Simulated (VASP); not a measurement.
# SiO2 (P4_12_12) in VASP: single point with PBE

Aim: the single point of SiO2 with PBE.

Program: VASP 6.6.1. These are calculated values, not measurements. Logs are shortened: lines on timing, memory, paths and dates and some standing lists are left out, and cuts for length are marked.

### 1 The cell of the first run

It takes space group P4_12_12 (No. 92, tetragonal). Conventional cell: a = 4.908 Å, b = 4.908 Å, c = 6.784 Å, α = 90.00°, β = 90.00°, γ = 90.00°. Si (site symmetry 2) has 4 O at 1.62 to 1.63 Å within 2.2 Å. O (site symmetry 1) has 2 Si at 1.62 to 1.63 Å within 2.2 Å.

### 2 Single point, PBE

File INCAR:

```
SYSTEM = SiO2
ALGO = Normal
EDIFF = 1E-7
ENCUT = 520
GGA = PE
ISIF = 2
ISMEAR = -1
LASPH = .True.
LCHARG = .True.
LELF = .True.
LREAL = .False.
LVHAR = .True.
LWAVE = .False.
NBANDS = 44
NELM = 100
PREC = Accurate
SIGMA = 0.02
```

File KPOINTS:

```
k-points
0
Gamma
  5 5 4
  0 0 0
```

File POSCAR:

```
SiO2
1.0
    4.9080000000      0.0000000000      0.0000000000
    0.0000000000      4.9080000000      0.0000000000
    0.0000000000      0.0000000000      6.7840000000
Si O
4 8
Direct
    0.3122958237      0.3122958237      0.0000000000
    0.1877041763      0.8122958237      0.2500000000
    0.6877041763      0.6877041763      0.5000000000
    0.8122958237      0.1877041763      0.7500000000
    0.2337000247      0.1301714344      0.1919950066
    0.3698285656      0.7337000247      0.4419950066
    0.7662999753      0.8698285656      0.6919950066
    0.6301714344      0.2662999753      0.9419950066
    0.7337000247      0.3698285656      0.5580049934
    0.8698285656      0.7662999753      0.3080049934
    0.2662999753      0.6301714344      0.0580049934
    0.1301714344      0.2337000247      0.8080049934
```

Potentials or basis: VASP PAW PBE potentials, release 64 (Si, O).

On the command line:

```sh
> cat potpaw_PBE.64/Si/POTCAR potpaw_PBE.64/O/POTCAR > POTCAR
> mpirun -np 1 vasp_std > vasp.out
```

OUTCAR:

```text
SYSTEM = SiO2
   EDIFF = 1E-7
   ENCUT = 520
   GGA = PE
   ISIF = 2
   ISMEAR = -1
   LASPH = .True.
   LREAL = .False.
   NELM = 100
   PREC = Accurate

 ion  position               nearest neighbor table
   1  0.312  0.312  0.000-   8 1.62  11 1.62   5 1.63  12 1.63   2 3.05   4 3.05   2 3.05   4 3.05

   2  0.188  0.812  0.250-   5 1.62  10 1.62   6 1.63  11 1.63   1 3.05   3 3.05   1 3.05   3 3.05

   3  0.688  0.688  0.500-   6 1.62   9 1.62   7 1.63  10 1.63   2 3.05   4 3.05   4 3.05   2 3.05

   4  0.812  0.188  0.750-   7 1.62  12 1.62   9 1.63   8 1.63   1 3.05   3 3.05   3 3.05   1 3.05

   5  0.234  0.130  0.192-   2 1.62   1 1.63
   6  0.370  0.734  0.442-   3 1.62   2 1.63
   7  0.766  0.870  0.692-   4 1.62   3 1.63
   8  0.630  0.266  0.942-   1 1.62   4 1.63
   9  0.734  0.370  0.558-   3 1.62   4 1.63
  10  0.870  0.766  0.308-   2 1.62   3 1.63
  11  0.266  0.630  0.058-   1 1.62   2 1.63
  12  0.130  0.234  0.808-   4 1.62   1 1.63

  LATTYP: Found a simple tetragonal cell.
 ALAT       =     4.9080000000
 C/A-ratio  =     1.3822330888

  Lattice vectors:

 A1 = (   4.9080000000,   0.0000000000,   0.0000000000)
 A2 = (   0.0000000000,   4.9080000000,   0.0000000000)
 A3 = (   0.0000000000,   0.0000000000,   6.7840000000)

Analysis of symmetry for initial positions (statically):
=====================================================================
 Subroutine PRICEL returns:
 Original cell was already a primitive cell.

 Routine SETGRP: Setting up the symmetry group for a
 simple tetragonal supercell.

 Subroutine GETGRP returns: Found  8 space group operations
 (whereof  2 operations were pure point group operations)
 out of a pool of 16 trial point group operations.

The static configuration has the point symmetry C_2 .
 The point group associated with its full space group is D_4 .

Analysis of symmetry for dynamics (positions and initial velocities):
=====================================================================
 Subroutine PRICEL returns:
 Original cell was already a primitive cell.

 Routine SETGRP: Setting up the symmetry group for a
 simple tetragonal supercell.

 Subroutine GETGRP returns: Found  8 space group operations
 (whereof  2 operations were pure point group operations)
 out of a pool of 16 trial point group operations.

The dynamic configuration has the point symmetry C_2 .
 The point group associated with its full space group is D_4 .

 Subroutine INISYM returns: Found  8 space group operations
 (whereof  2 operations are pure point group operations),
 and found     1 'primitive' translations

----------------------------------------------------------------------------------------

                                     Primitive cell

  volume of cell :     163.4161

  direct lattice vectors                    reciprocal lattice vectors
     4.908000000  0.000000000  0.000000000     0.203748981  0.000000000  0.000000000
     0.000000000  4.908000000  0.000000000     0.000000000  0.203748981  0.000000000
     0.000000000  0.000000000  6.784000000     0.000000000  0.000000000  0.147405660

  length of vectors
     4.908000000  4.908000000  6.784000000     0.203748981  0.203748981  0.147405660

  position of ions in fractional coordinates (direct lattice)
     0.312295824  0.312295824  0.000000000
     0.187704176  0.812295824  0.250000000
     0.687704176  0.687704176  0.500000000
     0.812295824  0.187704176  0.750000000
     0.233700025  0.130171434  0.191995007
     0.369828566  0.733700025  0.441995007
     0.766299975  0.869828566  0.691995007
     0.630171434  0.266299975  0.941995007
     0.733700025  0.369828566  0.558004993
     0.869828566  0.766299975  0.308004993
     0.266299975  0.630171434  0.058004993
     0.130171434  0.233700025  0.808004993

  ion indices of the primitive-cell ions
   primitive index   ion index
                 1           1
                 2           2
                 3           3
                 4           4
                 5           5
                 6           6
                 7           7
                 8           8
                 9           9
                10          10
                11          11
                12          12

----------------------------------------------------------------------------------------

 KPOINTS: k-points

Automatic generation of k-mesh.
 Grid dimensions read from file:
 generate k-points for:    5    5    4

 Generating k-lattice:

  Cartesian coordinates                     Fractional coordinates (reciprocal lattice)
     0.040749796  0.000000000  0.000000000     0.200000000  0.000000000  0.000000000
     0.000000000  0.040749796  0.000000000     0.000000000  0.200000000  0.000000000
     0.000000000  0.000000000  0.036851415     0.000000000  0.000000000  0.250000000

  Length of vectors
     0.040749796  0.040749796  0.036851415

  Shift w.r.t. Gamma in fractional coordinates (k-lattice)
     0.000000000  0.000000000  0.000000000

 Subroutine IBZKPT returns following result:
 ===========================================

 Found     18 irreducible k-points:

 Following reciprocal coordinates:
            Coordinates               Weight
  0.000000  0.000000  0.000000      1.000000
  0.200000  0.000000  0.000000      4.000000
  0.400000  0.000000  0.000000      4.000000
  0.200000  0.200000  0.000000      4.000000
  0.400000  0.200000  0.000000      8.000000
  0.400000  0.400000  0.000000      4.000000
[... 10 lines left out ...]
  0.400000  0.200000  0.500000      8.000000
  0.400000  0.400000  0.500000      4.000000
   k-points           NKPTS =     18   k-points in BZ     NKDIM =     18   number of bands    NBANDS=     44
   number of dos      NEDOS =    301   number of ions     NIONS =     12
   total plane-waves  NPLWV =  80000
   dimension x,y,z NGX =    40 NGY =   40 NGZ =   50
   dimension x,y,z NGXF=    80 NGYF=   80 NGZF=  100
   ions per type =               4   8
   NGX,Y,Z   is equivalent  to a cutoff of  13.55, 13.55, 12.25 a.u.
   NGXF,Y,Z  is equivalent  to a cutoff of  27.10, 27.10, 24.51 a.u.
 SYSTEM =  SiO2
   PREC   = accura    normal or accurate (medium, high low for compatibility)
   ISTART =      0    job   : 0-new  1-cont  2-samecut
   ICHARG =      2    charge: 1-file 2-atom 10-const
   ISPIN  =      1    spin polarized calculation?
   LNONCOLLINEAR =      F non collinear calculations
   LSORBIT =      F    spin-orbit coupling
   LASPH  =      T    aspherical Exc in radial PAW
   ENCUT  =  520.0 eV  38.22 Ry    6.18 a.u.   9.13  9.13 12.61*2*pi/ulx,y,z
   NELM   =    100;   NELMIN=  2; NELMDL= -5     # of ELM steps
   EDIFF  = 0.1E-06   stopping-criterion for ELM
   LREAL  =      F    real-space projection
   EDIFFG = 0.1E-05   stopping-criterion for IOM
   NSW    =      0    number of steps for IOM
   IBRION =     -1    ionic relax: 0-MD 1-quasi-New 2-CG
   NFREE  =      0    steps in history (QN), initial steepest desc. (CG)
   ISIF   =      2    stress and relaxation
   ISYM   =      2    0-nonsym 1-usesym 2-fastsym
   POTIM  = 0.5000    time-step for ionic-motion
   TEBEG  =    0.0;   TEEND  =   0.0 temperature during run
   PSTRESS=    0.0 pullay stress
   NELECT =      64.0000    total number of electrons
   NUPDOWN=      -1.0000    fix difference up-down
   EMIN   =  10.00;   EMAX   =-10.00  energy-range for DOS
   EFERMI =   0.00;   METHOD = LEGACY
   ISMEAR =    -1;   SIGMA  =   0.02  broadening in eV -4-tet -1-fermi 0-gaus
   EFERMI_NEDOS =   21; number of points for ismear=-14 and -15
   IALGO  =     38    algorithm
   IMIX   =      4    mixing-type and parameters
     AMIX     =   0.40;   BMIX     =  1.00
     AMIX_MAG =   1.60;   BMIX_MAG =  1.00
  volume/ion in A,a.u.               =      13.62        91.90
  Fermi-wavevector in a.u.,A,eV,Ry     =   1.197760  2.263438 19.519316  1.434629
  Thomas-Fermi vector in A             =   2.333667
   LORBIT       =      0    0 simple, 1 ext, 2 COOP (PROOUT), +10 PAW based schemes
   GGA     = PE    functional components
   LHFCALC =     F    Hartree Fock is set to
   AEXX    =    0.0000 exact exchange contribution
   IVDW    =     0    specifies the selected vdW correction
   LEPSILON=     F    determine dielectric tensor
   LRPA    =     F    only Hartree local field effects (RPA)
 non-spin polarized calculation
  energy-cutoff  :      520.00
  volume of cell :      163.42
 maximum number of plane-waves:      4420
 NGX is ok and might be reduce to    40
   NGX = 19   NGY = 19   NGZ = 25

 number of electron      64.0000016 magnetization

 Free energy of the ion-electron system (eV)
  ---------------------------------------------------
  ext. energy  EPLUGINS =         0.00000000
  ---------------------------------------------------
  free energy    TOTEN  =       -94.79503147 eV

  energy without entropy =      -94.79503147  energy(sigma->0) =      -94.79503147

 E-fermi :   0.8833     XC(G=0):  -8.7607

 val. band max:        0.4950177180   @ k =   0.0000   0.0000   0.0000
 cond. band min:       6.1820100522   @ k =   0.0000   0.0000   0.0000
 fundamental gap:      5.6869923343
 Fermi energy:         0.8833059015

 k-point     1 :       0.0000    0.0000    0.0000
  band No.  band energies     occupation
      1     -18.9070      2.00000
      2     -17.9904      2.00000
      3     -17.9904      2.00000
      4     -16.8581      2.00000
      5     -16.7774      2.00000
      6     -16.7767      2.00000
[... 36 lines left out ...]
     43      12.1341      0.00000
     44      12.4011      0.00000

 k-point     2 :       0.2000    0.0000    0.0000
  band No.  band energies     occupation
      1     -18.8202      2.00000
      2     -18.0702      2.00000
      3     -17.8918      2.00000
      4     -16.9188      2.00000
      5     -16.8648      2.00000
      6     -16.8089      2.00000
[... 744 lines left out ...]
 k-point    18 :       0.4000    0.4000    0.5000
  band No.  band energies     occupation
      1     -18.1596      2.00000
      2     -18.1596      2.00000
      3     -17.7155      2.00000
      4     -17.7155      2.00000
      5     -16.8699      2.00000
      6     -16.8699      2.00000
[... 36 lines left out ...]
     43      11.1008      0.00000
     44      11.1008      0.00000

------------------------ aborting loop because EDIFF is reached ----------------------------------------

  FORCE on cell =-STRESS in cart. coord.  units (eV):
  Direction    XX          YY          ZZ          XY          YZ          ZX
  --------------------------------------------------------------------------------------
  -------------------------------------------------------------------------------------
  Total        2.5147280      2.5147280      2.1782486      0.0000000      0.0000000      0.0000000
  in kB       24.6550936     24.6550936     21.3561557      0.0000000      0.0000000      0.0000000
  external PRESSURE =      23.5554476 kB  Pullay stress =       0.0000000 kB

 VOLUME and BASIS-vectors are now :
 -----------------------------------------------------------------------------
  energy-cutoff  :      520.00
  volume of cell :      163.42
      direct lattice vectors                 reciprocal lattice vectors
     4.908000000  0.000000000  0.000000000     0.203748981  0.000000000  0.000000000
     0.000000000  4.908000000  0.000000000     0.000000000  0.203748981  0.000000000
     0.000000000  0.000000000  6.784000000     0.000000000  0.000000000  0.147405660

 POSITION                                       TOTAL-FORCE (eV/Angst)
 -----------------------------------------------------------------------------------
      1.53275      1.53275      0.00000         0.018580      0.018580      0.000000
      0.92125      3.98675      1.69600        -0.018580      0.018580      0.000000
      3.37525      3.37525      3.39200        -0.018580     -0.018580      0.000000
      3.98675      0.92125      5.08800         0.018580     -0.018580      0.000000
      1.14700      0.63888      1.30249         0.000242      0.002558     -0.001643
      1.81512      3.60100      2.99849        -0.002558      0.000242     -0.001643
      3.76100      4.26912      4.69449        -0.000242     -0.002558     -0.001643
      3.09288      1.30700      6.39049         0.002558     -0.000242     -0.001643
      3.60100      1.81512      3.78551         0.000242     -0.002558      0.001643
      4.26912      3.76100      2.08951        -0.002558     -0.000242      0.001643
      1.30700      3.09288      0.39351        -0.000242      0.002558      0.001643
      0.63888      1.14700      5.48151         0.002558      0.000242      0.001643
 -----------------------------------------------------------------------------------
    total drift:                               -0.000000      0.000000     -0.000000

  FREE ENERGIE OF THE ION-ELECTRON SYSTEM (eV)
  ---------------------------------------------------
  free  energy   TOTEN  =       -94.7950314702 eV

  energy  without entropy=      -94.7950314702  energy(sigma->0) =      -94.79503147
```

It took 80 s on 1 thread of AMD EPYC 9R45 (Zen 5), shared host; peak memory 0.27 GiB.

Results:

- Free energy: -94.7950 eV
- Pressure: 2.4 GPa
- Largest force: 0.026 eV/Å
- Band gap on the k mesh: 5.69 eV

Forces in eV/Å, atoms in the order of the input:
```
Si   0.019  0.019  0.000
Si  -0.019  0.019  0.000
Si  -0.019 -0.019  0.000
Si   0.019 -0.019  0.000
O    0.000  0.003 -0.002
O   -0.003  0.000 -0.002
O    0.000 -0.003 -0.002
O    0.003  0.000 -0.002
O    0.000 -0.003  0.002
O   -0.003  0.000  0.002
O    0.000  0.003  0.002
O    0.003  0.000  0.002
```

Levels at points of the mesh, in eV from the valence-band top:
| k point | band 30 | band 31 | band 32 | band 33 | band 34 | band 35 |
| --- | --- | --- | --- | --- | --- | --- |
| (0.00, 0.00, 0.00) | -0.42 | -0.42 | 0.00 | 5.69 | 8.80 | 8.80 |
| (0.00, 0.00, 0.50) | -0.62 | -0.37 | -0.37 | 7.02 | 7.02 | 9.24 |
